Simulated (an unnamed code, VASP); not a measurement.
## SiSeS in VASP and in the unnamed code

File INCAR:

```
ALGO = Normal
DIPOL = 0.5 0.5 0.501
EDIFF = 1E-7
EDIFFG = -0.04
ENCUT = 450
GGA = PE
GGA_COMPAT = False
IBRION = 2
IDIPOL = 3
ISIF = 2
ISMEAR = 0
IVDW = 12
LASPH = True
LCHARG = False
LDIPOL = True
LREAL = False
LWAVE = False
NELM = 120
NELMDL = -8
NELMIN = 4
NSW = 60
PREC = Accurate
SIGMA = 0.05
```

File KPOINTS:

```
k-points
0
Gamma
  9 9 1
```

POSCAR

```
SiSeS
1.0
    3.3719364921      0.0000000000      0.0000000000
   -1.6859682461      2.9201826621      0.0000000000
    0.0000000000      0.0000000000     19.7629970161
Si S Se
1 1 1
Direct
    0.0000000000      0.0000000000      0.5038483317
    0.3333333333      0.6666666667      0.5699032898
    0.6666666667      0.3333333333      0.4300967102
```

Input for the unnamed code:

```yaml
crystal:
  lattice:
    - [3.3719364921, 0.0, 0.0]
    - [-1.6859682461, 2.9201826621, 0.0]
    - [0.0, 0.0, 19.7629970161]
  atoms:
    - { symbol: Si, position: [0.0, 0.0, 0.5038483317] }
    - { symbol: S, position: [0.3333333333, 0.6666666667, 0.5699032898] }
    - { symbol: Se, position: [0.6666666667, 0.3333333333, 0.4300967102] }
basis:
  ecutwfc: 420.0
  fft_grid_basis: typed
kpoints:
  mp_grid: { grid: [9, 9, 1] }
hamiltonian:
  xc: pbe
  dispersion: d3bj
scf:
  occupations: { method: gaussian, width: 0.05 }
output:
  forces: true
  eigenvalues: true
efield:
  axis: 3
  dipole_correction: true
  ramp_width: 0.04
relax:
  adjacent_minimum: "off"
  f_tol: 0.04
  max_steps: 40
```

Alike in both runs: task relaxation of the atoms; functional PBE; dispersion D3(BJ); k mesh 9 × 9 × 1; occupations gaussian, width 0.05 eV; no spin polarisation.

|  | VASP | unnamed code |
| --- | --- | --- |
| version | VASP 6.6.1 | unnamed code |
| potentials or method | VASP PAW PBE potentials, release 64 (Si, S, Se), cutoff 450 eV | scalar-relativistic, plane waves, PAW |
| valence electrons in the cell | 16 | 26 |

VASP gave:

* gap on the k mesh at the Fermi level, each at its own relaxed structure (eV): 0.70

Q: Which values does the unnamed code return?

A: gap on the k mesh at the Fermi level, each at its own relaxed structure (eV): 0.72.

VASP's potentials hold 16 valence electrons a cell and the unnamed code's 26, so a difference there can come from the potentials and not from the codes.

Run times:

- unnamed code: 6.3 s of wall time on 1 thread of an Intel Xeon Platinum 8488C (Sapphire Rapids), started by `dft run input.yaml --threads 1 --pin off --max-ram 2211MiB --backend cpu --events-out ev --progress --plain --runs-dir out`.

Each time is that of a single run on a host shared with other jobs, which can slow it. The unnamed code's time covers its whole relaxation, of 2 steps. The unnamed code was a development build. These times show the scale of the cost.
